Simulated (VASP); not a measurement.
# Pb in VASP: single point with PBE+D3(BJ)

Aim: the single point of Pb with PBE+D3(BJ).

Everything below comes from runs of VASP 6.6.1. Logs are shortened: lines on timing, memory, paths and dates and some standing lists are left out, and cuts for length are marked.

### Step 1. The cell of the first run

The cell holds a slab with vacuum, 3 atoms: a = 3.571 Å, b = 3.571 Å, c = 24.026 Å, α = 90.00°, β = 90.00°, γ = 120.00°.

### Step 2. Single point, PBE+D3(BJ)

Contents of INCAR:

```
  PREC = Accurate
  ENCUT = 400
  EDIFF = 1E-6
  ISMEAR = 1
  SIGMA = 0.1
  LREAL = False
  LASPH = True
  NELM = 120
  ALGO = Normal
  ISIF = 2
  LWAVE = False
  LCHARG = False
  LDIPOL = True
  IDIPOL = 3
  DIPOL = 0.5 0.5 0.403
  GGA = PE
  IVDW = 12
  NBANDS = 28
  GGA_COMPAT = False
  NELMDL = -8
```

Contents of KPOINTS:

```
Automatic mesh
0
Gamma
  12 12 1
```

Contents of POSCAR:

```
Pb
1.0
    3.5708955624      0.0000000000      0.0000000000
   -1.7854477812      3.0924862713      0.0000000000
    0.0000000000      0.0000000000     24.0261921965
Pb
3
Direct
    0.0000000000      0.0000000000      0.2913487057
    0.6666666667      0.3333333333      0.4029655777
    0.3333333333      0.6666666667      0.5155304548
```

Potentials or basis: VASP PAW PBE potentials, release 64 (Pb_d).

On the command line:

```sh
$ cat potpaw_PBE.64/Pb_d/POTCAR > POTCAR
$ mpirun -np 1 vasp_std > vasp.out
```

OUTCAR:

```text
PREC = Accurate
   ENCUT = 400
   EDIFF = 1E-6
   ISMEAR = 1
   LREAL = False
   LASPH = True
   NELM = 120
   ISIF = 2
   GGA = PE
   IVDW = 12
   NELMDL = -8
 IVDW          = 12

 ion  position               nearest neighbor table
   1  0.000  0.000  0.291-   2 3.38   2 3.38   2 3.38
   2  0.667  0.333  0.403-   1 3.38   1 3.38   1 3.38   3 3.40   3 3.40   3 3.40
   3  0.333  0.667  0.516-   2 3.40   2 3.40   2 3.40

  LATTYP: Found a hexagonal cell.
 ALAT       =     3.5708955624
 C/A-ratio  =     6.7283379692

  Lattice vectors:

 A1 = (   3.5708955624,   0.0000000000,   0.0000000000)
 A2 = (  -1.7854477812,   3.0924862713,   0.0000000000)
 A3 = (   0.0000000000,   0.0000000000,  24.0261921965)

Analysis of symmetry for initial positions (statically):
=====================================================================
 Subroutine PRICEL returns:
 Original cell was already a primitive cell.

 Routine SETGRP: Setting up the symmetry group for a
 hexagonal supercell.

 Subroutine GETGRP returns: Found  6 space group operations
 (whereof  6 operations were pure point group operations)
 out of a pool of 24 trial point group operations.

The static configuration has the point symmetry C_3v.

Analysis of symmetry for dynamics (positions and initial velocities):
=====================================================================
 Subroutine PRICEL returns:
 Original cell was already a primitive cell.

 Routine SETGRP: Setting up the symmetry group for a
 hexagonal supercell.

 Subroutine GETGRP returns: Found  6 space group operations
 (whereof  6 operations were pure point group operations)
 out of a pool of 24 trial point group operations.

The dynamic configuration has the point symmetry C_3v.

 Subroutine INISYM returns: Found  6 space group operations
 (whereof  6 operations are pure point group operations),
 and found     1 'primitive' translations

----------------------------------------------------------------------------------------

                                     Primitive cell

  volume of cell :     265.3199

  direct lattice vectors                    reciprocal lattice vectors
     3.570895562  0.000000000  0.000000000     0.280041794  0.161682205  0.000000000
    -1.785447781  3.092486271  0.000000000     0.000000000  0.323364410  0.000000000
     0.000000000  0.000000000 24.026192196     0.000000000  0.000000000  0.041621244

  length of vectors
     3.570895562  3.570895562 24.026192196     0.323364410  0.323364410  0.041621244

  position of ions in fractional coordinates (direct lattice)
     0.000000000  0.000000000  0.291348706
     0.666666667  0.333333333  0.402965578
     0.333333333  0.666666667  0.515530455

  ion indices of the primitive-cell ions
   primitive index   ion index
                 1           1
                 2           2
                 3           3

----------------------------------------------------------------------------------------

 KPOINTS: Automatic mesh

Automatic generation of k-mesh.
 Grid dimensions read from file:
 generate k-points for:   12   12    1

 Generating k-lattice:

  Cartesian coordinates                     Fractional coordinates (reciprocal lattice)
     0.023336816  0.013473517  0.000000000     0.083333333  0.000000000  0.000000000
     0.000000000  0.026947034  0.000000000     0.000000000  0.083333333  0.000000000
     0.000000000  0.000000000  0.041621244     0.000000000  0.000000000  1.000000000

  Length of vectors
     0.026947034  0.026947034  0.041621244

  Shift w.r.t. Gamma in fractional coordinates (k-lattice)
     0.000000000  0.000000000  0.000000000

 Subroutine IBZKPT returns following result:
 ===========================================

 Found     19 irreducible k-points:

 Following reciprocal coordinates:
            Coordinates               Weight
  0.000000  0.000000  0.000000      1.000000
  0.083333  0.000000  0.000000      6.000000
  0.166667  0.000000  0.000000      6.000000
  0.250000  0.000000  0.000000      6.000000
  0.333333 -0.000000  0.000000      6.000000
  0.416667  0.000000  0.000000      6.000000
[... 11 lines left out ...]
  0.333333  0.250000  0.000000     12.000000
  0.333333  0.333333  0.000000      2.000000
   k-points           NKPTS =     19   k-points in BZ     NKDIM =     19   number of bands    NBANDS=     28
   number of dos      NEDOS =    301   number of ions     NIONS =      3
   total plane-waves  NPLWV =  92160
   dimension x,y,z NGX =    24 NGY =   24 NGZ =  160
   dimension x,y,z NGXF=    48 NGYF=   48 NGZF=  320
   ions per type =               3
   NGX,Y,Z   is equivalent  to a cutoff of  11.17, 11.17, 11.07 a.u.
   NGXF,Y,Z  is equivalent  to a cutoff of  22.35, 22.35, 22.14 a.u.
 SYSTEM =  unknown system
   PREC   = accura    normal or accurate (medium, high low for compatibility)
   ISTART =      0    job   : 0-new  1-cont  2-samecut
   ICHARG =      2    charge: 1-file 2-atom 10-const
   ISPIN  =      1    spin polarized calculation?
   LNONCOLLINEAR =      F non collinear calculations
   LSORBIT =      F    spin-orbit coupling
   LASPH  =      T    aspherical Exc in radial PAW
   ENCUT  =  400.0 eV  29.40 Ry    5.42 a.u.   5.82  5.82 39.18*2*pi/ulx,y,z
   NELM   =    120;   NELMIN=  2; NELMDL= -8     # of ELM steps
   EDIFF  = 0.1E-05   stopping-criterion for ELM
   LREAL  =      F    real-space projection
   EDIFFG = 0.1E-04   stopping-criterion for IOM
   NSW    =      0    number of steps for IOM
   IBRION =     -1    ionic relax: 0-MD 1-quasi-New 2-CG
   NFREE  =      0    steps in history (QN), initial steepest desc. (CG)
   ISIF   =      2    stress and relaxation
   ISYM   =      2    0-nonsym 1-usesym 2-fastsym
   POTIM  = 0.5000    time-step for ionic-motion
   TEBEG  =    0.0;   TEEND  =   0.0 temperature during run
   PSTRESS=    0.0 pullay stress
   NELECT =      42.0000    total number of electrons
   NUPDOWN=      -1.0000    fix difference up-down
   EMIN   =  10.00;   EMAX   =-10.00  energy-range for DOS
   EFERMI =   0.00;   METHOD = LEGACY
   ISMEAR =     1;   SIGMA  =   0.10  broadening in eV -4-tet -1-fermi 0-gaus
   EFERMI_NEDOS =   21; number of points for ismear=-14 and -15
   IALGO  =     38    algorithm
   IMIX   =      4    mixing-type and parameters
     AMIX     =   0.40;   BMIX     =  1.00
     AMIX_MAG =   1.60;   BMIX_MAG =  1.00
  volume/ion in A,a.u.               =      88.44       596.82
  Fermi-wavevector in a.u.,A,eV,Ry     =   0.885594  1.673530 10.670731  0.784277
  Thomas-Fermi vector in A             =   2.006648
   LORBIT       =      0    0 simple, 1 ext, 2 COOP (PROOUT), +10 PAW based schemes
   GGA     = PE    functional components
   LHFCALC =     F    Hartree Fock is set to
   AEXX    =    0.0000 exact exchange contribution
   IVDW    =    12    specifies the selected vdW correction
   LEPSILON=     F    determine dielectric tensor
   LRPA    =     F    only Hartree local field effects (RPA)
 non-spin polarized calculation
 Methfessel and Paxton  Order N= 1 SIGMA  =   0.10
  energy-cutoff  :      400.00
  volume of cell :      265.32
 maximum number of plane-waves:      4852
 NGX is ok and might be reduce to    24

 dipolmoment           0.000000      0.000000      0.000383 electrons x Angstroem

 number of electron      41.9999991 magnetization

 dipolmoment           0.000000      0.000000     -0.000565 electrons x Angstroem

 Free energy of the ion-electron system (eV)
  ---------------------------------------------------
  ext. energy  EPLUGINS =         0.00000000
  ---------------------------------------------------
  free energy    TOTEN  =       -10.22903498 eV

  energy without entropy =      -10.22579492  energy(sigma->0) =      -10.22795496

 E-fermi :   0.0749     XC(G=0):  -4.1270

 val. band max:        0.0643756233   @ k =   0.0833   0.0000   0.0000
 cond. band min:       0.0971038663   @ k =   0.1667   0.0833   0.0000
 fundamental gap:      0.0327282430
 Fermi energy:         0.0749400518

 k-point     1 :       0.0000    0.0000    0.0000
  band No.  band energies     occupation
      1     -16.9806      2.00000
      2     -16.9688      2.00000
      3     -16.9333      2.00000
      4     -16.9333      2.00000
      5     -16.9037      2.00000
      6     -16.9037      2.00000
[... 20 lines left out ...]
     27       6.1424      0.00000
     28       6.1877      0.00000

 k-point     2 :       0.0833    0.0000    0.0000
  band No.  band energies     occupation
      1     -16.9726      2.00000
      2     -16.9700      2.00000
      3     -16.9308      2.00000
      4     -16.9249      2.00000
      5     -16.9100      2.00000
      6     -16.8927      2.00000
[... 20 lines left out ...]
     27       5.0975      0.00000
     28       5.9202      0.00000

 k-point     3 :       0.1667    0.0000    0.0000
  band No.  band energies     occupation
      1     -16.9813      2.00000
      2     -16.9628      2.00000
      3     -16.9227      2.00000
      4     -16.9148      2.00000
      5     -16.9112      2.00000
      6     -16.8891      2.00000
[... 20 lines left out ...]
     27       4.7936      0.00000
     28       4.8667      0.00000

 k-point     4 :       0.2500    0.0000    0.0000
  band No.  band energies     occupation
      1     -17.0046      2.00000
      2     -16.9717      2.00000
      3     -16.9268      2.00000
      4     -16.9177      2.00000
      5     -16.9097      2.00000
      6     -16.8792      2.00000
[... 423 lines left out ...]
     27       4.4065      0.00000
     28       5.7938      0.00000

 k-point    18 :       0.3333    0.2500    0.0000
  band No.  band energies     occupation
      1     -16.9950      2.00000
      2     -16.9724      2.00000
      3     -16.9482      2.00000
      4     -16.9095      2.00000
      5     -16.8975      2.00000
      6     -16.8745      2.00000
[... 20 lines left out ...]
     27       3.8255      0.00000
     28       6.0734      0.00000

 k-point    19 :       0.3333    0.3333    0.0000
  band No.  band energies     occupation
      1     -16.9795      2.00000
      2     -16.9767      2.00000
      3     -16.9665      2.00000
      4     -16.8942      2.00000
      5     -16.8700      2.00000
      6     -16.8689      2.00000
[... 20 lines left out ...]
     27       3.1676      0.00000
     28       6.6149      0.00000

------------------------ aborting loop because EDIFF is reached ----------------------------------------

 vacuum level on the upper side and lower side of the slab       (xc-potential included)        -0.129        -0.126

 Edisp (eV)   -0.86008

 E8    (eV) :    -0.4536

  FORCE on cell =-STRESS in cart. coord.  units (eV):
  Direction    XX          YY          ZZ          XY          YZ          ZX
  --------------------------------------------------------------------------------------
  -------------------------------------------------------------------------------------
  Total      -0.73078    -0.73078    -0.61710     0.00000    -0.00000     0.00000
  in kB      -4.41295    -4.41295    -3.72648     0.00000    -0.00000     0.00000
  external pressure =       -4.18 kB  Pullay stress =        0.00 kB

 VOLUME and BASIS-vectors are now :
 -----------------------------------------------------------------------------
  energy-cutoff  :      400.00
  volume of cell :      265.32
      direct lattice vectors                 reciprocal lattice vectors
     3.570895562  0.000000000  0.000000000     0.280041794  0.161682205  0.000000000
    -1.785447781  3.092486271  0.000000000     0.000000000  0.323364410  0.000000000
     0.000000000  0.000000000 24.026192196     0.000000000  0.000000000  0.041621244

 POSITION                                       TOTAL-FORCE (eV/Angst)
 -----------------------------------------------------------------------------------
      0.00000      0.00000      7.00000        -0.000000      0.000000      0.084607
      1.78545      1.03083      9.68173         0.000000     -0.000000      0.037619
     -0.00000      2.06166     12.38623         0.000000      0.000000     -0.122225
 -----------------------------------------------------------------------------------
    total drift:                                0.000000      0.000000     -0.000210

  FREE ENERGIE OF THE ION-ELECTRON SYSTEM (eV)
  ---------------------------------------------------
  free  energy   TOTEN  =       -11.0891115697 eV

  energy  without entropy=      -11.0858715006  energy(sigma->0) =      -11.08803155

 vacuum level on the upper side and lower side of the slab         3.655         3.657
```

Wall time 2.7 min (1 thread of Intel Xeon (Emerald Rapids), shared host); peak memory 0.3 GiB.

Results:

```yaml
Free_energy: -11.0891 eV
Largest_force: 0.122 eV/Å
Band_gap_on_the_k_mesh: zero (bands 21 and 22 overlap by 3.58 eV)
Dispersion_energy_per_atom: -0.287 eV
```

Forces in eV/Å, atoms in the order of the input:
```
Pb   0.000  0.000  0.085
Pb   0.000  0.000  0.038
Pb   0.000  0.000 -0.122
```

Caveat: spin-orbit coupling is left out, which moves the levels of the heavy elements.

The gap in the log of VASP goes by the Fermi energy; the results here count the filled bands.